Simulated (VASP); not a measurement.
A run of VASP 6.6.1 is set up as follows.

Contents of INCAR:

```
SYSTEM = Y3Mg
ALGO = Normal ; EDIFF = 1E-6
ENCUT = 600 ; GGA = CA
GGA_COMPAT = .False. ; ISIF = 2
ISMEAR = -1 ; LASPH = .True.
LCHARG = .True. ; LELF = .True.
LREAL = .False. ; LVHAR = .True.
LWAVE = .False. ; NBANDS = 26
NELM = 120 ; PREC = Accurate
SIGMA = 0.1
```

Contents of KPOINTS:

```
k-points
0
Gamma
  3 3 3
  0 0 0
```

File POSCAR:

```
Y3Mg
1.0
    4.9459100000      0.0000000000      0.0000000000
    0.0000000000      4.9459100000      0.0000000000
    0.0000000000      0.0000000000      4.9459100000
Y Mg
3 1
Direct
    0.5085300000      0.4974000000      0.0001200000
    0.4932200000      0.0075500000      0.4962800000
    0.9921200000      0.4979300000      0.4950000000
    0.9994200000      0.9929000000      0.9949900000
```

Potentials or basis: VASP PAW LDA potentials, release 64 (Y_sv, Mg).

Command:

```sh
$ cat potpaw_LDA.64/Y_sv/POTCAR potpaw_LDA.64/Mg/POTCAR > POTCAR
$ mpirun -np 1 vasp_std > vasp.out
```

(1) Estimate the pressure.

(2) Estimate the largest force.

Results:

(1) -3.8 GPa.

(2) 0.257 eV/Å.

Caveat: the k points lie up to 0.42 Å⁻¹ apart, too coarse for converged energies and pressures of a metal.

Timing: the LDA single point behind this (4 atoms in its input) needed 60 s of wall time on one MPI rank of Intel Xeon 8481C. The host was shared with other jobs.
